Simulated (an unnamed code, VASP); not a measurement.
**One calculation of AlGa3N4, two programs**

```
CELL_PARAMETERS angstrom
4.50184 0.28084 0.28084
0.28084 4.50184 0.28084
0.28084 0.28084 4.50184
ATOMIC_POSITIONS crystal
Al 0.00000 0.00000 0.00000
Ga 0.50000 0.50000 0.00000
Ga 0.50000 0.00000 0.50000
Ga 0.00000 0.50000 0.50000
N 0.75481 0.75481 0.24519
N 0.75481 0.24519 0.75481
N 0.24519 0.75481 0.75481
N 0.24519 0.24519 0.24519
```

Alike in both runs: task single point; functional LDA; k mesh 6 × 6 × 6; occupations gaussian, width 0.05 eV; no spin polarisation.

|  | VASP | unnamed code |
| --- | --- | --- |
| version | VASP 6.6.1 | unnamed code |
| potentials or method | VASP PAW LDA potentials, release 64 (Al, Ga_d, N_h) | scalar-relativistic, plane waves, PAW |
| plane-wave cutoff (eV) | 1330 | 520 |
| valence electrons in the cell | 62 | 62 |

The unnamed code gave:

| Property | Result |
| --- | --- |
| gap on the k mesh at the Fermi level (eV) | 0.99 |
| least direct gap on the mesh (eV) | 0.99 |
| pressure (GPa) | 0.5 |
| traceless stress, the component that is largest in VASP (GPa) | -19.53 |
| rms of the force components (eV/Å) | 0.228 |

**Question.** What did VASP give for the same quantities?

**Answer.** gap on the k mesh at the Fermi level (eV): 0.99; least direct gap on the mesh (eV): 0.99; pressure (GPa): 1.3; traceless stress, the component that is largest in VASP (GPa): -19.81; rms of the force components (eV/Å): 0.262.

The unnamed code warns that its potentials were made for another functional, while VASP's fit it. LDA's correlation is that of Perdew and Zunger in VASP and of Perdew and Wang (1992) in the unnamed code. Atom by atom the forces differ by 0.035 eV/Å (rms over components).

Cost of the runs:

|  | VASP | unnamed code |
| --- | --- | --- |
| wall time | not given | 7.8 s |
| run on | 1 core | 2 threads |
| processor | Intel Xeon Platinum 8488C (Sapphire Rapids) | Arm Neoverse V2 |
| launch command | `mpirun -np 1 vasp_std > vasp.out` | `dft run input.yaml --threads 2 --pin off --max-ram 4096MiB --backend cpu --events-out ev --progress --plain --runs-dir out` |

Each run was timed once on a shared host, so it is rough. A run may also have computed things that aren't shown. The unnamed code was a development build. These times show the scale of the cost.
